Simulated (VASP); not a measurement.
# WS (I4/mmm) in VASP: settings compared

The runs below take WS through single point, with PBE-based screened hybrid with 25 % exact exchange, B3LYP.

Everything below comes from runs of VASP 6.6.1. Logs are shortened: lines on timing, memory, paths and dates and some standing lists are left out, and cuts for length are marked.

### 1 The cell of the first run

The typed cell holds 2 atoms: a = 3.480 Å, b = 3.480 Å, c = 3.480 Å, α = 119.99°, β = 119.99°, γ = 90.02°.

### 2 Single point, PBE-based screened hybrid with 25 % exact exchange

File POSCAR:

```
WS
1.0
   -1.7405633138      1.7405633138      2.4605373270
    1.7405633138     -1.7405633138      2.4605373270
    1.7405633138      1.7405633138     -2.4605373270
W S
1 1
Direct
    0.5000000000      0.5000000000      0.0000000000
    0.0000000000      0.0000000000      0.0000000000
```

File INCAR.step1:

```
SYSTEM = WS
PREC = Accurate
ENCUT = 520
EDIFF = 1E-5
ISMEAR = -1
SIGMA = 0.05
LREAL = .False.
LASPH = .True.
NELM = 80
ALGO = Normal
ISIF = 2
LWAVE = .True.
GGA = PE
NBANDS = 17
```

File INCAR.step2:

```
SYSTEM = WS
PREC = Accurate
ENCUT = 520
EDIFF = 1E-7
ISMEAR = -1
SIGMA = 0.05
LREAL = .False.
LASPH = .True.
NELM = 80
ALGO = Normal
ISIF = 2
LWAVE = .False.
LCHARG = .True.
GGA = PE
LHFCALC = .True.
AEXX = 0.25
HFSCREEN = 0.3
PRECFOCK = Normal
LELF = .True.
LVHAR = .True.
ISTART = 1
NBANDS = 17
```

File KPOINTS:

```
Automatic mesh
0
Gamma
  5 5 5
  0 0 0
```

Potentials or basis: VASP PAW PBE potentials, release 64 (W_sv, S).

Command:

```console
> cat potpaw_PBE.64/W_sv/POTCAR potpaw_PBE.64/S/POTCAR > POTCAR
> cp INCAR.step1 INCAR
> mpirun -np 1 vasp_std > vasp.out
> cp INCAR.step2 INCAR
> mpirun -np 1 vasp_std > vasp.out
```

OUTCAR:

```text
SYSTEM = WS
   PREC = Accurate
   ENCUT = 520
   EDIFF = 1E-7
   ISMEAR = -1
   LREAL = .False.
   LASPH = .True.
   NELM = 80
   ISIF = 2
   GGA = PE
   LHFCALC = .True.
   AEXX = 0.25
   HFSCREEN = 0.3
   PRECFOCK = Normal
   ISTART = 1

 ion  position               nearest neighbor table
   1  0.500  0.500  0.000-   2 2.46   2 2.46   2 2.46   2 2.46   2 2.46   2 2.46
   2  0.000  0.000  0.000-   1 2.46   1 2.46   1 2.46   1 2.46   1 2.46   1 2.46

  LATTYP: Found a body centered tetragonal cell.
 ALAT       =     3.4811266276
 C/A-ratio  =     1.4136442538

  Lattice vectors:

 A1 = (  -1.7405633138,   1.7405633138,   2.4605373270)
 A2 = (   1.7405633138,  -1.7405633138,   2.4605373270)
 A3 = (   1.7405633138,   1.7405633138,  -2.4605373270)

Analysis of symmetry for initial positions (statically):
=====================================================================
 Subroutine PRICEL returns:
 Original cell was already a primitive cell.

 Routine SETGRP: Setting up the symmetry group for a
 body centered tetragonal supercell.

 Subroutine GETGRP returns: Found 16 space group operations
 (whereof 16 operations were pure point group operations)
 out of a pool of 16 trial point group operations.

The static configuration has the point symmetry D_4h.

Analysis of symmetry for dynamics (positions and initial velocities):
=====================================================================
 Subroutine PRICEL returns:
 Original cell was already a primitive cell.

 Routine SETGRP: Setting up the symmetry group for a
 body centered tetragonal supercell.

 Subroutine GETGRP returns: Found 16 space group operations
 (whereof 16 operations were pure point group operations)
 out of a pool of 16 trial point group operations.

The dynamic configuration has the point symmetry D_4h.

 Subroutine INISYM returns: Found 16 space group operations
 (whereof 16 operations are pure point group operations),
 and found     1 'primitive' translations

----------------------------------------------------------------------------------------

                                     Primitive cell

  volume of cell :      29.8174

  direct lattice vectors                    reciprocal lattice vectors
    -1.740563314  1.740563314  2.460537327     0.000000000  0.287263322  0.203207647
     1.740563314 -1.740563314  2.460537327     0.287263322  0.000000000  0.203207647
     1.740563314  1.740563314 -2.460537327     0.287263322  0.287263322  0.000000000

  length of vectors
     3.480426014  3.480426014  3.480426014     0.351871516  0.351871516  0.406251686

  position of ions in fractional coordinates (direct lattice)
     0.500000000  0.500000000  0.000000000
     0.000000000  0.000000000  0.000000000

  ion indices of the primitive-cell ions
   primitive index   ion index
                 1           1
                 2           2

----------------------------------------------------------------------------------------

 KPOINTS: Automatic mesh

Automatic generation of k-mesh.
 Grid dimensions read from file:
 generate k-points for:    5    5    5

 Generating k-lattice:

  Cartesian coordinates                     Fractional coordinates (reciprocal lattice)
     0.000000000  0.057452664  0.040641529     0.200000000 -0.000000000  0.000000000
     0.057452664  0.000000000  0.040641529    -0.000000000  0.200000000  0.000000000
     0.057452664  0.057452664  0.000000000     0.000000000  0.000000000  0.200000000

  Length of vectors
     0.070374303  0.070374303  0.081250337

  Shift w.r.t. Gamma in fractional coordinates (k-lattice)
     0.000000000  0.000000000  0.000000000

 Subroutine IBZKPT returns following result:
 ===========================================

 Found     18 irreducible k-points:

 Following reciprocal coordinates:
            Coordinates               Weight
  0.000000  0.000000  0.000000      1.000000
  0.200000 -0.000000  0.000000      8.000000
  0.400000  0.000000 -0.000000      8.000000
  0.200000  0.200000  0.000000      8.000000
  0.400000  0.200000  0.000000     16.000000
 -0.400000  0.200000  0.000000     16.000000
[... 10 lines left out ...]
 -0.400000  0.400000  0.400000      4.000000
 -0.400000 -0.400000  0.400000      2.000000
   k-points           NKPTS =     18   k-points in BZ     NKDIM =    125   number of bands    NBANDS=     17
   number of dos      NEDOS =    301   number of ions     NIONS =      2
   total plane-waves  NPLWV =  21952
   dimension x,y,z NGX =    28 NGY =   28 NGZ =   28
   dimension x,y,z NGXF=    56 NGYF=   56 NGZF=   56
   ions per type =               1   1
   NGX,Y,Z   is equivalent  to a cutoff of  13.37, 13.37, 13.37 a.u.
   NGXF,Y,Z  is equivalent  to a cutoff of  26.75, 26.75, 26.75 a.u.
 SYSTEM =  WS
   PREC   = accura    normal or accurate (medium, high low for compatibility)
   ISTART =      1    job   : 0-new  1-cont  2-samecut
   ICHARG =      0    charge: 1-file 2-atom 10-const
   ISPIN  =      1    spin polarized calculation?
   LNONCOLLINEAR =      F non collinear calculations
   LSORBIT =      F    spin-orbit coupling
   LASPH  =      T    aspherical Exc in radial PAW
   ENCUT  =  520.0 eV  38.22 Ry    6.18 a.u.   6.47  6.47  6.47*2*pi/ulx,y,z
   NELM   =     80;   NELMIN=  2; NELMDL=  0     # of ELM steps
   EDIFF  = 0.1E-06   stopping-criterion for ELM
   LREAL  =      F    real-space projection
   EDIFFG = 0.1E-05   stopping-criterion for IOM
   NSW    =      0    number of steps for IOM
   IBRION =     -1    ionic relax: 0-MD 1-quasi-New 2-CG
   NFREE  =      0    steps in history (QN), initial steepest desc. (CG)
   ISIF   =      2    stress and relaxation
   ISYM   =      3    0-nonsym 1-usesym 2-fastsym
   POTIM  = 0.5000    time-step for ionic-motion
   TEBEG  =    0.0;   TEEND  =   0.0 temperature during run
   PSTRESS=    0.0 pullay stress
   NELECT =      20.0000    total number of electrons
   NUPDOWN=      -1.0000    fix difference up-down
   EMIN   =  10.00;   EMAX   =-10.00  energy-range for DOS
   EFERMI =   0.00;   METHOD = LEGACY
   ISMEAR =    -1;   SIGMA  =   0.05  broadening in eV -4-tet -1-fermi 0-gaus
   EFERMI_NEDOS =   21; number of points for ismear=-14 and -15
   IALGO  =     38    algorithm
   IMIX   =      1    mixing-type and parameters
     AMIX     =   0.40;   BMIX     =  1.00
     AMIX_MAG =   1.60;   BMIX_MAG =  1.00
  volume/ion in A,a.u.               =      14.91       100.61
  Fermi-wavevector in a.u.,A,eV,Ry     =   1.433051  2.708074 27.941401  2.053635
  Thomas-Fermi vector in A             =   2.552611
   LORBIT       =      0    0 simple, 1 ext, 2 COOP (PROOUT), +10 PAW based schemes
   GGA     = PE    functional components
   LHFCALC =     T    Hartree Fock is set to
   PRECFOCK=normal    Normal, Fast or Accurate (Low or Medium for compatibility)
   ENCUT4O =  -1.0   cutoff for four orbital integrals eV
   NKREDX  =     1    reduce k-point grid by
   NKREDY  =     1    reduce k-point grid by
   NKREDZ  =     1    reduce k-point grid by
   AEXX    =    0.2500 exact exchange contribution
   HFSCREEN=    0.3000 screening length (either q_TF or 0.3 A-1)
   HFSCREENC=   0.3000 screening length for correlation (either q_TF or 0.3 A-1)
   ENCUTFOCK=  -1.0 apply spherical cutoff to Coloumb kernel
   IVDW    =     0    specifies the selected vdW correction
   LEPSILON=     F    determine dielectric tensor
   LRPA    =     F    only Hartree local field effects (RPA)
 non-spin polarized calculation
  energy-cutoff  :      520.00
  volume of cell :       29.82
 maximum number of plane-waves:       821
 NGX is ok and might be reduce to    28
  NGX = 20; NGY = 20; NGZ = 20

 number of electron      20.0000001 magnetization

 Free energy of the ion-electron system (eV)
  ---------------------------------------------------
  ext. energy  EPLUGINS =         0.00000000
  ---------------------------------------------------
  free energy    TOTEN  =       -17.61535093 eV

  energy without entropy =      -17.57532775  energy(sigma->0) =      -17.59533934

 E-fermi :  11.5073     XC(G=0): -10.4754

 val. band max:       11.4367700752   @ k =   0.2000   0.2000   0.2000
 cond. band min:      11.5074881763   @ k =  -0.4000   0.2000   0.0000
 fundamental gap:      0.0707181011
 Fermi energy:        11.5073116631

 k-point     1 :       0.0000    0.0000    0.0000
  band No.  band energies     occupation
      1     -67.1594      2.00000
      2     -29.9351      2.00000
      3     -29.9337      2.00000
      4     -29.9337      2.00000
      5      -7.5880      2.00000
      6       7.6089      2.00000
[... 9 lines left out ...]
     16      25.8012      0.00000
     17      25.8073      0.00000

 k-point     2 :       0.2000   -0.0000    0.0000
  band No.  band energies     occupation
      1     -67.1562      2.00000
      2     -30.0208      2.00000
      3     -29.9444      2.00000
      4     -29.9435      2.00000
      5      -6.8854      2.00000
      6       4.4180      2.00000
[... 9 lines left out ...]
     16      23.3255      0.00000
     17      23.3277      0.00000

 k-point     3 :       0.4000    0.0000   -0.0000
  band No.  band energies     occupation
      1     -67.1508      2.00000
      2     -30.1577      2.00000
      3     -29.9605      2.00000
      4     -29.9597      2.00000
      5      -5.3644      2.00000
      6       1.2330      2.00000
[... 9 lines left out ...]
     16      19.2045      0.00000
     17      22.4695      0.00000

 k-point     4 :       0.2000    0.2000    0.0000
  band No.  band energies     occupation
      1     -67.1522      2.00000
      2     -30.0840      2.00000
      3     -30.0001      2.00000
      4     -29.9506      2.00000
      5      -6.0120      2.00000
      6       2.5374      2.00000
[... 9 lines left out ...]
     16      21.2432      0.00000
     17      21.5745      0.00000
[... 223 lines left out ...]
      1     -67.1551      2.00000
      2     -30.0132      2.00000
      3     -29.9650      2.00000
      4     -29.9650      2.00000
      5      -6.7618      2.00000
      6       3.5566      2.00000
[... 9 lines left out ...]
     16      22.0820      0.00000
     17      22.5228      0.00000

 k-point    17 :      -0.4000    0.4000    0.4000
  band No.  band energies     occupation
      1     -67.1469      2.00000
      2     -30.1263      2.00000
      3     -30.0607      2.00000
      4     -30.0105      2.00000
      5      -5.6166      2.00000
      6       3.3535      2.00000
[... 9 lines left out ...]
     16      22.0723      0.00000
     17      24.1192      0.00000

 k-point    18 :      -0.4000   -0.4000    0.4000
  band No.  band energies     occupation
      1     -67.1480      2.00000
      2     -30.1306      2.00000
      3     -30.0161      2.00000
      4     -30.0161      2.00000
      5      -5.9267      2.00000
      6       2.8557      2.00000
[... 9 lines left out ...]
     16      23.1511      0.00000
     17      23.1511      0.00000

------------------------ aborting loop because EDIFF is reached ----------------------------------------

  FORCE on cell =-STRESS in cart. coord.  units (eV):
  Direction    XX          YY          ZZ          XY          YZ          ZX
  --------------------------------------------------------------------------------------
  -------------------------------------------------------------------------------------
  Total       -0.0672024     -0.0672024     -0.0605903      0.0000000     -0.0000000      0.0000000
  in kB       -3.6109869     -3.6109869     -3.2557002      0.0000000     -0.0000000      0.0000000
  external PRESSURE =      -3.4925580 kB  Pullay stress =       0.0000000 kB

 VOLUME and BASIS-vectors are now :
 -----------------------------------------------------------------------------
  energy-cutoff  :      520.00
  volume of cell :       29.82
      direct lattice vectors                 reciprocal lattice vectors
    -1.740563314  1.740563314  2.460537327     0.000000000  0.287263322  0.203207647
     1.740563314 -1.740563314  2.460537327     0.287263322  0.000000000  0.203207647
     1.740563314  1.740563314 -2.460537327     0.287263322  0.287263322  0.000000000

 POSITION                                       TOTAL-FORCE (eV/Angst)
 -----------------------------------------------------------------------------------
      0.00000      0.00000      2.46054        -0.000000     -0.000000      0.000000
      0.00000      0.00000      0.00000         0.000000      0.000000     -0.000000
 -----------------------------------------------------------------------------------
    total drift:                                0.000000     -0.000000      0.000000

  FREE ENERGIE OF THE ION-ELECTRON SYSTEM (eV)
  ---------------------------------------------------
  free  energy   TOTEN  =       -17.6153509349 eV

  energy  without entropy=      -17.5753277451  energy(sigma->0) =      -17.59533934
```

It took 25 min on 1 thread of Intel Xeon 6975P-C (Granite Rapids), shared host; peak memory 0.26 GiB.

Results:

```
Free energy            : -17.6154 eV
Pressure               : -0.3 GPa
Band gap on the k mesh : zero (bands 10 and 11 overlap by 4.01 eV)
```

Levels at points of the mesh, in eV from the Fermi level:
```
           k point  band 7  band 8  band 9  band 10  band 11  band 12  band 13  band 14
(0.00, 0.00, 0.00)   -3.90   -3.90   -3.10    -3.10    -3.10    -2.17    -2.17     2.87
```

Caveat: the k points lie up to 0.44 Å⁻¹ apart, too coarse for converged energies and pressures of a metal; the PAW data sets were made with another functional, which shifts forces and pressure a little; spin-orbit coupling is left out, which moves the levels of the heavy elements.

(Part 1 of 2 ends here.)

The gap in the log of VASP goes by the Fermi energy; the results here count the filled bands.